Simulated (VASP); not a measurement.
# Ge3C3N8 (Pm) in VASP: single point with r2SCAN

Aim: the single point of Ge3C3N8 with r2SCAN.

Program: VASP 6.6.1. These are calculated values, not measurements. Logs are shortened: lines on timing, memory, paths and dates and some standing lists are left out, and cuts for length are marked.

## Step 1: The cell of the first run

Symmetry: Pm, No. 6, monoclinic system. The conventional cell has a = 7.017 Å, b = 2.796 Å, c = 7.297 Å, α = 90.00°, β = 112.44°, γ = 90.00°. Ge (site symmetry m) has 4 N at 1.75 to 1.92 Å within 2.3 Å. Ge (site symmetry m) has 4 N at 1.79 to 1.84 Å within 2.4 Å. Within 2.4 Å of Ge (site symmetry m) lie 4 N at 1.81 to 1.91 Å. Within 1.7 Å of C (site symmetry m) lie 3 N at 1.28 to 1.56 Å. Within 1.8 Å of C (site symmetry m) lie 4 N at 1.37 to 1.68 Å. Within 1.8 Å of C (site symmetry m) lie 4 N at 1.31 to 1.73 Å. Within 2.0 Å of N (site symmetry m) lie 1 C at 1.43 Å and 2 Ge at 1.87 to 1.91 Å. N (site symmetry m) has 1 C at 1.31 Å within 1.7 Å.

## Step 2: Single point, r2SCAN

Contents of POSCAR:

```
Ge3C3N8
1.0
    7.2764383840      0.0000000000      0.5483706601
    0.0000000000      2.7958692431      0.0000000000
   -3.1582549545      0.0000000000      6.2665360765
Ge C N
3 3 8
Direct
    0.6021504037      0.5000000000      0.8056898781
    0.7619765282      0.0000000000      0.2462659169
    0.1785227957      0.5000000000      0.3600256961
    0.9110558142      0.0000000000      0.7204702244
    0.2316770301      0.5000000000      0.7924827418
    0.3746986861      0.0000000000      0.1534069351
    0.3288573769      0.5000000000      0.6506317776
    0.5462322758      0.0000000000      0.3079902306
    0.8093107601      0.5000000000      0.7000223178
    0.6885119425      0.0000000000      0.9651409147
    0.0941015602      0.0000000000      0.7445848990
    0.9254872215      0.5000000000      0.3463757165
    0.2032076954      0.0000000000      0.2079842450
    0.3442099098      0.5000000000     -0.0010714936
```

Contents of INCAR.step1:

```
PREC     = Accurate       # precision mode
ENCUT    = 660            # plane-wave cutoff, eV
ISMEAR   = -1             # smearing method
SIGMA    = 0.02           # smearing width, eV
LREAL    = F              # projectors in reciprocal space
LASPH    = T              # aspherical terms in the spheres
NELM     = 120            # most SCF steps
NBANDS   = 60             # bands
GGA      = PE             # functional
ALGO     = Normal         # electronic algorithm
EDIFF    = 1E-5           # SCF threshold, eV
LWAVE    = T              # write WAVECAR
LCHARG   = F              # write CHGCAR
GGA_COMPAT= F
```

Contents of INCAR.step2:

```
PREC     = Accurate       # precision mode
ENCUT    = 660            # plane-wave cutoff, eV
EDIFF    = 1E-6           # SCF threshold, eV
ISMEAR   = -1             # smearing method
SIGMA    = 0.02           # smearing width, eV
LREAL    = F              # projectors in reciprocal space
LASPH    = T              # aspherical terms in the spheres
NELM     = 120            # most SCF steps
ALGO     = Normal         # electronic algorithm
ISIF     = 2              # what is computed and relaxed
LWAVE    = F              # write WAVECAR
LCHARG   = F              # write CHGCAR
METAGGA  = R2SCAN         # meta-GGA
LMIXTAU  = T            
NBANDS   = 60             # bands
ISTART   = 1            
GGA_COMPAT= F
```

Contents of KPOINTS:

```
regular mesh
0
Gamma
  4 8 4
```

Potentials or basis: VASP PAW PBE potentials, release 64 (Ge_d, C, N).

On the command line:

```sh
> cat potpaw_PBE.64/Ge_d/POTCAR potpaw_PBE.64/C/POTCAR potpaw_PBE.64/N/POTCAR > POTCAR
> cp INCAR.step1 INCAR
> mpirun -np 1 vasp_std > vasp.out
> cp INCAR.step2 INCAR
> mpirun -np 1 vasp_std > vasp.out
```

OUTCAR:

```text
PREC = Accurate
   ENCUT = 660
   EDIFF = 1E-6
   ISMEAR = -1
   LREAL = F
   LASPH = T
   NELM = 120
   ISIF = 2
   METAGGA = R2SCAN
   ISTART = 1

 ion  position               nearest neighbor table
   1  0.602  0.500  0.806-  10 1.75  10 1.75   7 1.87   9 1.92
   2  0.762  0.000  0.246-   8 1.79  12 1.80  12 1.80  10 1.84
   3  0.179  0.500  0.360-  13 1.81  13 1.81  12 1.81   7 1.91
   4  0.911  0.000  0.720-  11 1.28   9 1.56   9 1.56
   5  0.232  0.500  0.792-  14 1.37   7 1.43  11 1.68  11 1.68
   6  0.375  0.000  0.153-   8 1.31  13 1.44  14 1.73  14 1.73
   7  0.329  0.500  0.651-   5 1.43   1 1.87   3 1.91
   8  0.546  0.000  0.308-   6 1.31   2 1.79
   9  0.809  0.500  0.700-   4 1.56   4 1.56   1 1.92
  10  0.689  0.000  0.965-   1 1.75   1 1.75   2 1.84
  11  0.094  0.000  0.745-   4 1.28   5 1.68   5 1.68
  12  0.925  0.500  0.346-   2 1.80   2 1.80   3 1.81
  13  0.203  0.000  0.208-   6 1.44   3 1.81   3 1.81
  14  0.344  0.500  0.999-   5 1.37   6 1.73   6 1.73

  LATTYP: Found a simple monoclinic cell.
 ALAT       =     7.0174104024
 B/A-ratio  =     0.3984189441
 C/A-ratio  =     1.0398525957
 COS(beta)  =    -0.3816789516

  Lattice vectors:

 A1 = (  -3.1582549545,   0.0000000000,   6.2665360765)
 A2 = (   0.0000000000,  -2.7958692431,   0.0000000000)
 A3 = (   7.2764383840,   0.0000000000,   0.5483706601)

Analysis of symmetry for initial positions (statically):
=====================================================================
 Subroutine PRICEL returns:
 Original cell was already a primitive cell.

 Routine SETGRP: Setting up the symmetry group for a
 simple monoclinic supercell.

 Subroutine GETGRP returns: Found  2 space group operations
 (whereof  2 operations were pure point group operations)
 out of a pool of  4 trial point group operations.

The static configuration has the point symmetry C_1h.

Analysis of symmetry for dynamics (positions and initial velocities):
=====================================================================
 Subroutine PRICEL returns:
 Original cell was already a primitive cell.

 Routine SETGRP: Setting up the symmetry group for a
 simple monoclinic supercell.

 Subroutine GETGRP returns: Found  2 space group operations
 (whereof  2 operations were pure point group operations)
 out of a pool of  4 trial point group operations.

The dynamic configuration has the point symmetry C_1h.

 Subroutine INISYM returns: Found  2 space group operations
 (whereof  2 operations are pure point group operations),
 and found     1 'primitive' translations

----------------------------------------------------------------------------------------

                                     Primitive cell

  volume of cell :     132.3284

  direct lattice vectors                    reciprocal lattice vectors
     7.276438384  0.000000000  0.548370660     0.132401049  0.000000000  0.066728455
     0.000000000  2.795869243  0.000000000     0.000000000  0.357670518  0.000000000
    -3.158254954  0.000000000  6.266536077    -0.011586122  0.000000000  0.153738535

  length of vectors
     7.297072422  2.795869243  7.017410402     0.148265722  0.357670518  0.154174496

  position of ions in fractional coordinates (direct lattice)
     0.602150404  0.500000000  0.805689878
     0.761976528  0.000000000  0.246265917
     0.178522796  0.500000000  0.360025696
     0.911055814  0.000000000  0.720470224
     0.231677030  0.500000000  0.792482742
     0.374698686  0.000000000  0.153406935
     0.328857377  0.500000000  0.650631778
     0.546232276  0.000000000  0.307990231
     0.809310760  0.500000000  0.700022318
     0.688511942  0.000000000  0.965140915
     0.094101560  0.000000000  0.744584899
     0.925487221  0.500000000  0.346375716
     0.203207695  0.000000000  0.207984245
     0.344209910  0.500000000  0.998928506

  ion indices of the primitive-cell ions
   primitive index   ion index
                 1           1
                 2           2
                 3           3
                 4           4
                 5           5
                 6           6
                 7           7
                 8           8
                 9           9
                10          10
                11          11
                12          12
                13          13
                14          14

----------------------------------------------------------------------------------------

 KPOINTS: regular mesh

Automatic generation of k-mesh.
 Grid dimensions read from file:
 generate k-points for:    4    8    4

 Generating k-lattice:

  Cartesian coordinates                     Fractional coordinates (reciprocal lattice)
     0.033100262  0.000000000  0.016682114     0.250000000  0.000000000  0.000000000
     0.000000000  0.044708815  0.000000000     0.000000000  0.125000000  0.000000000
    -0.002896530  0.000000000  0.038434634     0.000000000  0.000000000  0.250000000

  Length of vectors
     0.037066431  0.044708815  0.038543624

  Shift w.r.t. Gamma in fractional coordinates (k-lattice)
     0.000000000  0.000000000  0.000000000

 Subroutine IBZKPT returns following result:
 ===========================================

 Found     50 irreducible k-points:

 Following reciprocal coordinates:
            Coordinates               Weight
  0.000000  0.000000  0.000000      1.000000
  0.250000  0.000000  0.000000      2.000000
  0.500000  0.000000  0.000000      1.000000
  0.000000  0.125000  0.000000      2.000000
  0.250000  0.125000  0.000000      4.000000
  0.500000  0.125000  0.000000      2.000000
[... 16 lines left out ...]
 -0.250000  0.125000  0.250000      4.000000
  0.000000  0.250000  0.250000      4.000000
 [... further k-points ...]
   k-points           NKPTS =     50   k-points in BZ     NKDIM =     50   number of bands    NBANDS=     60
   number of dos      NEDOS =    301   number of ions     NIONS =     14
   total plane-waves  NPLWV =  92160
   dimension x,y,z NGX =    64 NGY =   24 NGZ =   60
   dimension x,y,z NGXF=   128 NGYF=   48 NGZF=  120
   ions per type =               3   3   8
   NGX,Y,Z   is equivalent  to a cutoff of  14.58, 14.27, 14.21 a.u.
   NGXF,Y,Z  is equivalent  to a cutoff of  29.16, 28.54, 28.43 a.u.
 SYSTEM =  unknown system
   PREC   = accura    normal or accurate (medium, high low for compatibility)
   ISTART =      1    job   : 0-new  1-cont  2-samecut
   ICHARG =      0    charge: 1-file 2-atom 10-const
   ISPIN  =      1    spin polarized calculation?
   LNONCOLLINEAR =      F non collinear calculations
   LSORBIT =      F    spin-orbit coupling
   LASPH  =      T    aspherical Exc in radial PAW
   ENCUT  =  660.0 eV  48.51 Ry    6.96 a.u.  15.29  5.86 14.70*2*pi/ulx,y,z
   NELM   =    120;   NELMIN=  2; NELMDL=  0     # of ELM steps
   EDIFF  = 0.1E-05   stopping-criterion for ELM
   LREAL  =      F    real-space projection
   EDIFFG = 0.1E-04   stopping-criterion for IOM
   NSW    =      0    number of steps for IOM
   IBRION =     -1    ionic relax: 0-MD 1-quasi-New 2-CG
   NFREE  =      0    steps in history (QN), initial steepest desc. (CG)
   ISIF   =      2    stress and relaxation
   ISYM   =      2    0-nonsym 1-usesym 2-fastsym
   POTIM  = 0.5000    time-step for ionic-motion
   TEBEG  =    0.0;   TEEND  =   0.0 temperature during run
   PSTRESS=    0.0 pullay stress
   NELECT =      94.0000    total number of electrons
   NUPDOWN=      -1.0000    fix difference up-down
   EMIN   =  10.00;   EMAX   =-10.00  energy-range for DOS
   EFERMI =   0.00;   METHOD = LEGACY
   ISMEAR =    -1;   SIGMA  =   0.02  broadening in eV -4-tet -1-fermi 0-gaus
   EFERMI_NEDOS =   21; number of points for ismear=-14 and -15
   IALGO  =     38    algorithm
   IMIX   =      4    mixing-type and parameters
     AMIX     =   0.40;   BMIX     =  1.00
     AMIX_MAG =   1.60;   BMIX_MAG =  1.00
  volume/ion in A,a.u.               =       9.45        63.79
  Fermi-wavevector in a.u.,A,eV,Ry     =   1.460718  2.760357 29.030721  2.133698
  Thomas-Fermi vector in A             =   2.577135
   LORBIT       =      0    0 simple, 1 ext, 2 COOP (PROOUT), +10 PAW based schemes
   METAGGA = R2SCAN    functional components
   LHFCALC =     F    Hartree Fock is set to
   AEXX    =    0.0000 exact exchange contribution
   IVDW    =     0    specifies the selected vdW correction
   LEPSILON=     F    determine dielectric tensor
   LRPA    =     F    only Hartree local field effects (RPA)
 non-spin polarized calculation
  energy-cutoff  :      660.00
  volume of cell :      132.33
 maximum number of plane-waves:      5136
 NGX is ok and might be reduce to    64
   NGX = 31   NGY = 11   NGZ = 29

 number of electron      94.0000006 magnetization

 Free energy of the ion-electron system (eV)
  ---------------------------------------------------
  ext. energy  EPLUGINS =         0.00000000
  ---------------------------------------------------
  free energy    TOTEN  =      -137.05722712 eV

  energy without entropy =     -137.05601678  energy(sigma->0) =     -137.05662195

 E-fermi :   6.7801     XC(G=0): -12.3793

 val. band max:        6.7437973033   @ k =   0.5000   0.0000   0.5000
 cond. band min:       6.8111328864   @ k =   0.5000   0.0000   0.0000
 fundamental gap:      0.0673355831
 Fermi energy:         6.7800596973

 k-point     1 :       0.0000    0.0000    0.0000
  band No.  band energies     occupation
      1     -20.0808      2.00000
      2     -20.0188      2.00000
      3     -19.8678      2.00000
      4     -19.8331      2.00000
      5     -19.7878      2.00000
      6     -19.7848      2.00000
[... 1477 lines left out ...]
     58      13.8477      0.00000
     59      14.1583      0.00000

 [... further k-points ...]

 [bands above 59 left out]

------------------------ aborting loop because EDIFF is reached ----------------------------------------

  FORCE on cell =-STRESS in cart. coord.  units (eV):
  Direction    XX          YY          ZZ          XY          YZ          ZX
  --------------------------------------------------------------------------------------
  -------------------------------------------------------------------------------------
  Total        0.8662692      0.3486138      0.5859477      0.0000000      0.0000000      0.1223828
  in kB       10.4884302      4.2208721      7.0944124      0.0000000      0.0000000      1.4817599
  external PRESSURE =       7.2679049 kB  Pullay stress =       0.0000000 kB

 VOLUME and BASIS-vectors are now :
 -----------------------------------------------------------------------------
  energy-cutoff  :      660.00
  volume of cell :      132.33
      direct lattice vectors                 reciprocal lattice vectors
     7.276438384  0.000000000  0.548370660     0.132401049  0.000000000  0.066728455
     0.000000000  2.795869243  0.000000000     0.000000000  0.357670518  0.000000000
    -3.158254954  0.000000000  6.266536077    -0.011586122  0.000000000  0.153738535

 POSITION                                       TOTAL-FORCE (eV/Angst)
 -----------------------------------------------------------------------------------
      1.83694      1.39793      5.37909         0.014346      0.000000     -0.017249
      4.76670      0.00000      1.96108        -0.002843      0.000000     -0.000047
      0.16196      1.39793      2.35401        -0.004696      0.000000      0.019543
      4.35381      0.00000      5.01445        -0.159731      0.000000     -0.042281
     -0.81708      1.39793      5.09317        -0.069560      0.000000     -0.043202
      2.24197      0.00000      1.16680        -0.017419      0.000000     -0.126800
      0.33805      1.39793      4.25754         0.041106      0.000000     -0.054006
      3.00191      0.00000      2.22957         0.050866      0.000000      0.136672
      3.67805      1.39793      4.83052         0.008636      0.000000     -0.013605
      1.96175      0.00000      6.42565         0.007209      0.000000      0.015464
     -1.66686      0.00000      4.71757         0.165621      0.000000      0.032076
      5.64031      1.39793      2.67809         0.002599      0.000000      0.037174
      0.82176      0.00000      1.41477        -0.038224      0.000000     -0.039611
     -0.65025      1.39793      6.44858         0.002090      0.000000      0.095873
 -----------------------------------------------------------------------------------
    total drift:                                0.001872     -0.000000      0.001562

  FREE ENERGIE OF THE ION-ELECTRON SYSTEM (eV)
  ---------------------------------------------------
  free  energy   TOTEN  =      -137.0572271210 eV

  energy  without entropy=     -137.0560167777  energy(sigma->0) =     -137.05662195
```

It took 31 min on 1 thread of Intel Xeon Platinum 8488C (Sapphire Rapids), shared host; peak memory 0.6 GiB.

What came out:

```
Free energy            : -137.0572 eV
Pressure               : 0.7 GPa
Largest force          : 0.169 eV/Å
Band gap on the k mesh : 0.07 eV (least direct gap 0.11 eV)
```

Forces in eV/Å, atoms in the order of the input:
```
Ge   0.014  0.000 -0.017
Ge  -0.003  0.000  0.000
Ge  -0.005  0.000  0.020
C   -0.160  0.000 -0.042
C   -0.070  0.000 -0.043
C   -0.017  0.000 -0.127
N    0.041  0.000 -0.054
N    0.051  0.000  0.137
N    0.009  0.000 -0.014
N    0.007  0.000  0.015
N    0.166  0.000  0.032
N    0.003  0.000  0.037
N   -0.038  0.000 -0.040
N    0.002  0.000  0.096
```

Caveat: semilocal functionals underestimate gaps, and a narrow one can read as zero; the PAW data sets were made with another functional, which shifts forces and pressure a little. A k mesh can miss the band edges.
